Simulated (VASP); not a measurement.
A run of VASP 6.6.1 is set up as follows.

Contents of INCAR:

```
SYSTEM = InSe
ALGO = Normal ; EDIFF = 1E-6
ENCUT = 500 ; GGA = CA
GGA_COMPAT = .FALSE. ; ISIF = 2
ISMEAR = 0 ; LASPH = .TRUE.
LCHARG = .FALSE. ; LREAL = .FALSE.
LWAVE = .FALSE. ; NBANDS = 27
NELM = 120 ; PREC = Accurate
SIGMA = 0.1
```

The input KPOINTS:

```
k-points
0
G
  6 6 6
  0 0 0
```

POSCAR

```
InSe
1.0
    1.9999996503      1.1547003365      8.3166700000
   -1.9999996503      1.1547003365      8.3166700000
    0.0000000000     -2.3094006730      8.3166700000
In Se
2 2
Direct
    0.0000000000      0.0000000000      0.0000000000
    0.1122000000      0.1122000000      0.1122000000
    0.6155000000      0.6155000000      0.6155000000
    0.8300000000      0.8300000000      0.8300000000
```

Potentials or basis: VASP PAW LDA potentials, release 64 (In_d, Se).

The run is started by

```bash
$ cat potpaw_LDA.64/In_d/POTCAR potpaw_LDA.64/Se/POTCAR > POTCAR
$ mpirun -np 1 vasp_std > vasp.out
```

Problem. Predict the band gap on the k mesh.

Solution. 0.19 eV.

Problem. Estimate the largest force.

Solution. 0.110 eV/Å.

Problem. What does it give for the pressure?

Solution. -1.3 GPa.

Forces in eV/Å, atoms in the order of the input:
```
In   0.000  0.000  0.110
In   0.000  0.000 -0.109
Se   0.000  0.000  0.109
Se   0.000  0.000 -0.110
```

Caveat: spin-orbit coupling is left out, which moves the levels of the heavy elements. A k mesh can miss the band edges.

Run time: the LDA single point behind this (4 atoms in its input) took 5.6 min (wall time) on one MPI rank of Intel Xeon (Emerald Rapids). The host was shared, so the time is rough.
